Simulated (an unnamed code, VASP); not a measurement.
**One calculation of AgCl, two programs**

```
Ag Cl
1.0
     3.33116    0.00000    0.00000
     0.00000    3.33116    0.00000
     0.00000    0.00000    3.33116
Ag Cl
1 1
Direct
  0.00000 0.00000 0.00000
  0.50000 0.50000 0.50000
```

Alike in both runs: functional PBEsol; k mesh 10 × 10 × 10; occupations gaussian, width 0.02 eV; no spin polarisation.

The unnamed code relaxed the structure, and its values are those at the end. VASP's run is a single point on that final structure, the one shown.

|  | VASP | unnamed code |
| --- | --- | --- |
| version | VASP 6.6.1 | unnamed code |
| potentials or method | VASP PAW PBE potentials, release 64 (Ag, Cl), cutoff 520 eV | scalar-relativistic, plane waves, PAW |
| valence electrons in the cell | 18 | 26 |

|  | VASP | unnamed code | unnamed code less VASP |
| --- | --- | --- | --- |
| gap on the k mesh at the Fermi level (eV) | 0.45 | 0.45 | -0.001 |
| least direct gap on the mesh (eV) | 2.28 | 2.28 | -0.002 |
| pressure (GPa) | -0.1 | 0.0 | +0.12 |

VASP's potentials were made for PBE, not for PBEsol. VASP's potentials hold 18 valence electrons a cell and the unnamed code's 26, so a difference there can come from the potentials and not from the codes.

Cost of the runs:

|  | unnamed code | VASP |
| --- | --- | --- |
| wall time | 1.8 s | not given |
| run on | 2 threads | 1 core |
| processor | AMD EPYC 9R45 (Zen 5) | Intel Xeon 6975P-C |
| launch command | `dft run input.yaml --threads 2 --pin off --max-ram 5120MiB --backend cpu --events-out ev --progress --plain --runs-dir out` | `mpirun -np 1 vasp_std > vasp.out` |

Each time is that of a single run on a shared host, so it is rough. The unnamed code's time covers its whole relaxation, of 5 steps. The unnamed code was a development build.
